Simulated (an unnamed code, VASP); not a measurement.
# HfH22C7N4: VASP beside the unnamed code

```
CELL_PARAMETERS angstrom
17.00000 0.00000 0.00000
0.00000 17.00000 0.00000
0.00000 0.00000 17.00000
ATOMIC_POSITIONS crystal
Hf 0.49715 0.49502 0.51475
N 0.57562 0.56723 0.57097
N 0.55787 0.41592 0.44651
N 0.42628 0.55844 0.44113
N 0.42795 0.43624 0.59461
C 0.62931 0.52864 0.62523
C 0.58709 0.65164 0.56866
C 0.53181 0.33619 0.43013
C 0.63504 0.43115 0.41304
C 0.41827 0.55771 0.35621
C 0.37226 0.61364 0.47812
C 0.34834 0.40533 0.58579
H 0.62041 0.46427 0.62500
H 0.69169 0.53902 0.60943
H 0.62120 0.54898 0.68661
H 0.64741 0.66734 0.54955
H 0.54569 0.67910 0.52730
H 0.57806 0.67904 0.62711
H 0.47387 0.32494 0.45655
H 0.52695 0.32516 0.36609
H 0.57312 0.29175 0.45400
H 0.67996 0.38958 0.43556
H 0.63473 0.42528 0.34813
H 0.65488 0.49107 0.42721
H 0.45939 0.51532 0.33009
H 0.35797 0.54120 0.33777
H 0.43054 0.61623 0.33031
H 0.38314 0.67496 0.45898
H 0.31009 0.59984 0.46430
H 0.37821 0.61226 0.54272
H 0.44782 0.42675 0.65053
H 0.32592 0.41866 0.52654
H 0.34555 0.34076 0.59298
H 0.30639 0.43135 0.62809
```

Alike in both runs: functional PBE; k mesh 1 × 1 × 1; occupations gaussian, width 0.02 eV; no spin polarisation.

The unnamed code relaxed the structure, and its values are those at the end. VASP's run is a single point on that final structure, the one shown.

|  | VASP | unnamed code |
| --- | --- | --- |
| version | VASP 6.6.1 | unnamed code |
| potentials or method | VASP PAW PBE potentials, release 64 (Hf_pv, N, C, H) | scalar-relativistic, plane waves, PAW |
| plane-wave cutoff (eV) | 520 | 420 |
| valence electrons in the cell | 80 | 96 |

```tsv
	VASP	unnamed code	unnamed code less VASP
gap on the k mesh at the Fermi level (eV)	3.74	3.73	-0.003
rms of the force components (eV/Å)	0.026	0.004	-0.0215
```

VASP's potentials hold 80 valence electrons a cell and the unnamed code's 96, so a difference there can come from the potentials and not from the codes. The unnamed code's warnings: xc potential rough in thin density.

Spin-orbit coupling is off throughout.

How long it took:

- unnamed code: 171 s of wall time on 16 threads of an Arm Neoverse N1, started by `dft run input.yaml --threads 16 --pin off --max-ram 24576MiB --backend cpu --events-out ev --progress --plain --runs-dir out`.

Each run was timed once on a shared host, so it is rough. The unnamed code's time covers its whole relaxation, of 23 steps. The unnamed code was a development build. These times show the scale of the cost.
